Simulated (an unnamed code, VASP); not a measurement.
## Two plane-wave programs on Si5Te

```xyz
6
Lattice="2.4470 -5.9437 0.0000 2.4470 5.9437 0.0000 0.0000 0.0000 3.9264" Properties=species:S:1:pos:R:3 pbc="T T T"
Si    2.4470    2.8314    0.0000
Si    2.4470    4.2317    1.9632
Si    0.0000    0.0000    0.0000
Si    2.4470   -4.2317    1.9632
Si    2.4470   -2.8314    0.0000
Te    2.4470    0.0000    1.9632
```

Alike in both runs: functional PBE; k mesh 4 × 4 × 4; occupations gaussian, width 0.1 eV; no spin polarisation.

The unnamed code relaxed the structure, and its values are those at the end. VASP's run is a single point on that final structure, the one shown.

|  | VASP | unnamed code |
| --- | --- | --- |
| version | VASP 6.6.1 | unnamed code |
| potentials or method | VASP PAW PBE potentials, release 64 (Si, Te) | scalar-relativistic, plane waves, PAW |
| plane-wave cutoff (eV) | 520 | 420 |
| valence electrons in the cell | 26 | 36 |

VASP gave:

```
gap on the k mesh at the Fermi level (eV) : none
pressure (GPa)                            : 0.0
rms of the force components (eV/Å)        : 0.002
```

Q: Which values does the unnamed code return?

A: gap on the k mesh at the Fermi level (eV): none; pressure (GPa): 0.1; rms of the force components (eV/Å): 0.004.

A gap of «none» marks a metal or a gap that the smearing closes. The functional is the same, so the differences come from potentials, cutoffs and numerics. VASP's potentials hold 26 valence electrons a cell and the unnamed code's 36, so a difference there can come from the potentials and not from the codes.

The k mesh is coarse, so the values compare programs but aren't converged. Spin-orbit coupling is off throughout.

Time and hardware:

|  | unnamed code | VASP |
| --- | --- | --- |
| wall time | 130 s | not given |
| run on | 1 thread | 1 core |
| processor | Arm Neoverse N1 | Intel Xeon 8259CL |
| launch command | `dft run input.yaml --threads 1 --pin off --max-ram 2560MiB --backend cpu --events-out ev --progress --plain --runs-dir out` | `mpirun -np 1 vasp_std > vasp.out` |

Each run was timed once on a shared host, so it is rough. The unnamed code's time covers its whole relaxation, of 15 steps. The unnamed code was a development build.
